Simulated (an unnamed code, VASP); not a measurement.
**One calculation of Zr2Si4GePd, two programs**

```xyz
16
Lattice="3.8650 0.0000 0.0005 0.0000 3.7033 0.0000 -0.5192 0.0000 20.4120" Properties=species:S:1:pos:R:3 pbc="T T T"
Zr    0.7094    2.7774   13.2953
Zr    2.6363    0.9258    7.1172
Zr    0.8121    0.9258    4.1753
Zr    2.5336    2.7774   16.2372
Si    0.7102    0.9258   10.2603
Si    2.6356    2.7774   10.1522
Si    2.6253    0.9258   14.1285
Si    0.7204    2.7774    6.2840
Si    1.8966    2.7774    0.7162
Si    1.4491    0.9258   19.6963
Si    0.6538    0.9258   15.5446
Si    2.6920    2.7774    4.8679
Ge   -0.4479    0.9258   18.2512
Ge    3.7936    2.7774    2.1613
Pd    0.7030    2.7774    8.6604
Pd    2.6428    0.9258   11.7521
```

Change from the starting cell: the structure that the rattled cell fell into.

Alike in both runs: functional PBE; k mesh 8 × 8 × 2; occupations gaussian, width 0.1 eV; no spin polarisation.

The unnamed code relaxed the structure, and its values are those at the end. VASP's run is a single point on that final structure, the one shown.

|  | VASP | unnamed code |
| --- | --- | --- |
| version | VASP 6.6.1 | unnamed code |
| potentials or method | VASP PAW PBE potentials, release 64 (Zr_sv, Si, Ge_d, Pd) | scalar-relativistic, plane waves, PAW |
| plane-wave cutoff (eV) | 500 | 420 |
| valence electrons in the cell | 128 | 144 |

|  | VASP | unnamed code | unnamed code less VASP |
| --- | --- | --- | --- |
| gap on the k mesh at the Fermi level (eV) | none | none | - |
| pressure (GPa) | 0.0 | 0.0 | +0.01 |
| rms of the force components (eV/Å) | 0.004 | 0.003 | -0.0013 |

A gap of «none» marks a metal or a gap that the smearing closes. VASP's potentials hold 128 valence electrons a cell and the unnamed code's 144, so a difference there can come from the potentials and not from the codes.

Run times:

|  | unnamed code | VASP |
| --- | --- | --- |
| wall time | 6.4 min | not given |
| run on | 1 thread | 1 core |
| processor | Intel Xeon Platinum 8488C (Sapphire Rapids) | Intel Xeon 6975P-C (Granite Rapids) |
| launch command | `dft run input.yaml --threads 1 --pin off --max-ram 2560MiB --backend cpu --events-out ev --progress --plain --runs-dir out` | `mpirun -np 1 vasp_std > vasp.out` |

Each time is that of a single run on a host shared with other jobs, which can slow it. The unnamed code's time covers its whole relaxation, of 6 steps. The unnamed code was a development build. These times show the scale of the cost.
